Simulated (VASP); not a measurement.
# Pt in VASP: relaxation of the atoms with PBEsol

Aim: the relaxation of the atoms of Pt with PBEsol.

Everything below comes from runs of VASP 6.6.1. Logs are shortened: lines on timing, memory, paths and dates and some standing lists are left out, and cuts for length are marked.

### 1 The cell of the first run

The cell holds a slab with vacuum, 6 atoms: a = 2.771 Å, b = 2.771 Å, c = 26.311 Å, α = 90.00°, β = 90.00°, γ = 120.00°.

### 2 Relaxation of the atoms, PBEsol

Input file INCAR:

```
SYSTEM = Pt
  PREC = Accurate
  ENCUT = 520
  EDIFF = 1E-6
  ISMEAR = 0
  SIGMA = 0.1
  LREAL = .FALSE.
  LASPH = .TRUE.
  NELM = 100
  ALGO = Fast
  ISIF = 2
  LWAVE = .FALSE.
  LCHARG = .FALSE.
  LDIPOL = .TRUE.
  IDIPOL = 3
  DIPOL = 0.5 0.5 0.500
  GGA = PS
  IBRION = 2
  NSW = 80
  EDIFFG = -0.02
```

Input file KPOINTS:

```
Automatic mesh
0
G
  15 15 1
  0 0 0
```

Input file POSCAR:

```
Pt
1.0
    2.7705009806      0.0000000000      0.0000000000
   -1.3852504903      2.3993242304      0.0000000000
    0.0000000000      0.0000000000     26.3105228905
Pt
6
Direct
    0.6666666667      0.3333333333      0.2850570485
    0.3333333333      0.6666666667      0.3710342291
    0.0000000000      0.0000000000      0.4570114097
    0.6666666667      0.3333333333      0.5429885903
    0.3333333333      0.6666666667      0.6289657709
    0.0000000000      0.0000000000      0.7149429515
```

Potentials or basis: VASP PAW PBE potentials, release 64 (Pt).

The run is started by

```console
$ cat potpaw_PBE.64/Pt/POTCAR > POTCAR
$ mpirun -np 1 vasp_std > vasp.out
```

OUTCAR:

```text
SYSTEM = Pt
   PREC = Accurate
   ENCUT = 520
   EDIFF = 1E-6
   ISMEAR = 0
   LREAL = .FALSE.
   LASPH = .TRUE.
   NELM = 100
   ISIF = 2
   GGA = PS
   IBRION = 2
   NSW = 80
   EDIFFG = -0.02

 ion  position               nearest neighbor table
   1  0.667  0.333  0.285-   2 2.77   2 2.77   2 2.77
   2  0.333  0.667  0.371-   1 2.77   1 2.77   3 2.77   3 2.77   3 2.77   1 2.77
   3  0.000  0.000  0.457-   4 2.77   2 2.77   4 2.77   2 2.77   4 2.77   2 2.77
   4  0.667  0.333  0.543-   5 2.77   3 2.77   5 2.77   3 2.77   3 2.77   5 2.77
   5  0.333  0.667  0.629-   4 2.77   6 2.77   4 2.77   6 2.77   6 2.77   4 2.77
   6  0.000  0.000  0.715-   5 2.77   5 2.77   5 2.77

  LATTYP: Found a hexagonal cell.
 ALAT       =     2.7705009806
 C/A-ratio  =     9.4966661534

  Lattice vectors:

 A1 = (   2.7705009806,   0.0000000000,   0.0000000000)
 A2 = (  -1.3852504903,   2.3993242304,   0.0000000000)
 A3 = (   0.0000000000,   0.0000000000,  26.3105228905)

Analysis of symmetry for initial positions (statically):
=====================================================================
 Subroutine PRICEL returns:
 Original cell was already a primitive cell.

 Routine SETGRP: Setting up the symmetry group for a
 hexagonal supercell.

 Subroutine GETGRP returns: Found 12 space group operations
 (whereof  6 operations were pure point group operations)
 out of a pool of 24 trial point group operations.

The static configuration has the point symmetry C_3v.
 The point group associated with its full space group is D_3d.

Analysis of symmetry for dynamics (positions and initial velocities):
=====================================================================
 Subroutine PRICEL returns:
 Original cell was already a primitive cell.

 Routine SETGRP: Setting up the symmetry group for a
 hexagonal supercell.

 Subroutine GETGRP returns: Found 12 space group operations
 (whereof  6 operations were pure point group operations)
 out of a pool of 24 trial point group operations.

The dynamic configuration has the point symmetry C_3v.
 The point group associated with its full space group is D_3d.

 Subroutine INISYM returns: Found 12 space group operations
 (whereof  6 operations are pure point group operations),
 and found     1 'primitive' translations
[... 128 lines left out ...]
   GGA     = PS    functional components
   LHFCALC =     F    Hartree Fock is set to
   AEXX    =    0.0000 exact exchange contribution
   IVDW    =     0    specifies the selected vdW correction
   LEPSILON=     F    determine dielectric tensor
   LRPA    =     F    only Hartree local field effects (RPA)
 conjugate gradient relaxation of ions
 non-spin polarized calculation
 RMM-DIIS sequential band-by-band and
 Gauss-broadening in eV      SIGMA  =   0.10
  energy-cutoff  :      520.00
  volume of cell :      174.89
 maximum number of plane-waves:      4743
 NGX is ok and might be reduce to    24

--------------------------------------- Ionic step        1  -------------------------------------------

 number of electron      60.0000004 magnetization

 Free energy of the ion-electron system (eV)
  ---------------------------------------------------
  ext. energy  EPLUGINS =         0.00000000
  ---------------------------------------------------
  free energy    TOTEN  =       -40.29504861 eV

  energy without entropy =      -40.24247805  energy(sigma->0) =      -40.26876333

------------------------ aborting loop because EDIFF is reached ----------------------------------------

  FORCE on cell =-STRESS in cart. coord.  units (eV):
  Direction    XX          YY          ZZ          XY          YZ          ZX
  --------------------------------------------------------------------------------------
  -------------------------------------------------------------------------------------
  Total       -5.0912926     -5.0912926     -0.1066883      0.0000000     -0.0000000     -0.0000000
  in kB      -46.6403617    -46.6403617     -0.9773508      0.0000000     -0.0000000     -0.0000000
  external PRESSURE =     -31.4193581 kB  Pullay stress =       0.0000000 kB
[... 61 lines left out ...]
  FREE ENERGIE OF THE ION-ELECTRON SYSTEM (eV)
  ---------------------------------------------------
  free  energy   TOTEN  =       -40.2985684973 eV

  energy  without entropy=      -40.2466503858  energy(sigma->0) =      -40.27260944

 dipolmoment           0.000000      0.000000      0.000000 electrons x Angstroem

--------------------------------------- Ionic step        3  -------------------------------------------

 number of electron      60.0000004 magnetization

------------------------ aborting loop because EDIFF is reached ----------------------------------------
[... 35 lines left out ...]
--------------------------------------- Ionic step        4  -------------------------------------------

 number of electron      60.0000004 magnetization

 dipolmoment           0.000000      0.000000     -0.000000 electrons x Angstroem

 Free energy of the ion-electron system (eV)
  ---------------------------------------------------
  ext. energy  EPLUGINS =         0.00000000
  ---------------------------------------------------
  free energy    TOTEN  =       -40.29929460 eV

  energy without entropy =      -40.24745184  energy(sigma->0) =      -40.27337322

 E-fermi :   2.8723     XC(G=0):  -7.7246

 val. band max:        2.8702020678   @ k =   0.4667   0.0667   0.0000
 cond. band min:       2.8859421188   @ k =   0.2667   0.0667   0.0000
 fundamental gap:      0.0157400510
 Fermi energy:         2.8723214889

 k-point     1 :       0.0000    0.0000    0.0000
  band No.  band energies     occupation
      1      -7.2097      2.00000
      2      -6.4104      2.00000
      3      -5.4572      2.00000
      4      -4.7308      2.00000
      5      -4.3102      2.00000
      6      -4.2670      2.00000
[... 925 lines left out ...]
     35       7.6852      0.00000
     36       8.0760      0.00000

 [... further k-points ...]

------------------------ aborting loop because EDIFF is reached ----------------------------------------

 vacuum level on the upper side and lower side of the slab       (xc-potential included)        -0.148        -0.148

  FORCE on cell =-STRESS in cart. coord.  units (eV):
  Direction    XX          YY          ZZ          XY          YZ          ZX
  --------------------------------------------------------------------------------------
  -------------------------------------------------------------------------------------
  Total       -5.1843015     -5.1843015     -0.3989842      0.0000000      0.0000000     -0.0000000
  in kB      -47.4923992    -47.4923992     -3.6550180      0.0000000      0.0000000     -0.0000000
  external PRESSURE =     -32.8799388 kB  Pullay stress =       0.0000000 kB
[... 21 lines left out ...]
  FREE ENERGIE OF THE ION-ELECTRON SYSTEM (eV)
  ---------------------------------------------------
  free  energy   TOTEN  =       -40.2992945980 eV

  energy  without entropy=      -40.2474518430  energy(sigma->0) =      -40.27337322

 reached required accuracy - stopping structural energy minimisation

 vacuum level on the upper side and lower side of the slab         8.587         8.587
```

CONTCAR:

```text
Pt
   1.00000000000000
     2.7705009806000001    0.0000000000000000    0.0000000000000000
    -1.3852504903000000    2.3993242304000000    0.0000000000000000
     0.0000000000000000    0.0000000000000000   26.3105228904999997
  Pt
     6
Direct
     0.6666666667000030    0.3333333332999970    0.2847651178986751
     0.3333333332999970    0.6666666667000030    0.3715433140032427
     0.0000000000000000    1.0000000000000000    0.4572483817416081
     0.6666666667000030    0.3333333332999970    0.5427516182583918
     0.3333333332999970    0.6666666667000030    0.6284566859967573
     0.0000000000000000    0.0000000000000000    0.7152348821013250

  0.00000000E+00  0.00000000E+00  0.00000000E+00
  0.00000000E+00  0.00000000E+00  0.00000000E+00
  0.00000000E+00  0.00000000E+00  0.00000000E+00
  0.00000000E+00  0.00000000E+00  0.00000000E+00
  0.00000000E+00  0.00000000E+00  0.00000000E+00
  0.00000000E+00  0.00000000E+00  0.00000000E+00
```

It took 13 min on 1 thread of Oxide Virtual Turin-like, shared host; peak memory 0.37 GiB.

What came out:

```
Free energy                  : -40.2993 eV
Energy gained by relaxing    : 0.7 meV/atom
Ionic steps                  : 4
Largest force after relaxing : 0.018 eV/Å
Band gap on the k mesh       : zero (bands 30 and 31 overlap by 1.50 eV)
```

Forces in eV/Å, atoms in the order of the input:
```
Pt   0.000  0.000  0.018
Pt   0.000  0.000  0.018
Pt   0.000  0.000  0.000
Pt   0.000  0.000  0.000
Pt   0.000  0.000 -0.018
Pt   0.000  0.000 -0.018
```

The path:
```csv
step,energy change (eV),largest force (eV/Å),pressure (GPa)
1,0.0000,0.2118,-3.14
2,-0.0035,0.0803,-3.26
3,-0.0038,0.0906,-3.28
4,-0.0042,0.0184,-3.29
```

Final structure:
```
Pt
1.0
     2.77050    0.00000    0.00000
    -1.38525    2.39932    0.00000
     0.00000    0.00000   26.31052
Pt
6
Direct
  0.66667 0.33333 0.28477
  0.33333 0.66667 0.37154
  0.00000 0.00000 0.45725
  0.66667 0.33333 0.54275
  0.33333 0.66667 0.62846
  0.00000 0.00000 0.71523
```

Caveat: the highest band is partly filled, so the run has too few bands; the PAW data sets were made with another functional, which shifts forces and pressure a little; spin-orbit coupling is left out, which moves the levels of the heavy elements.
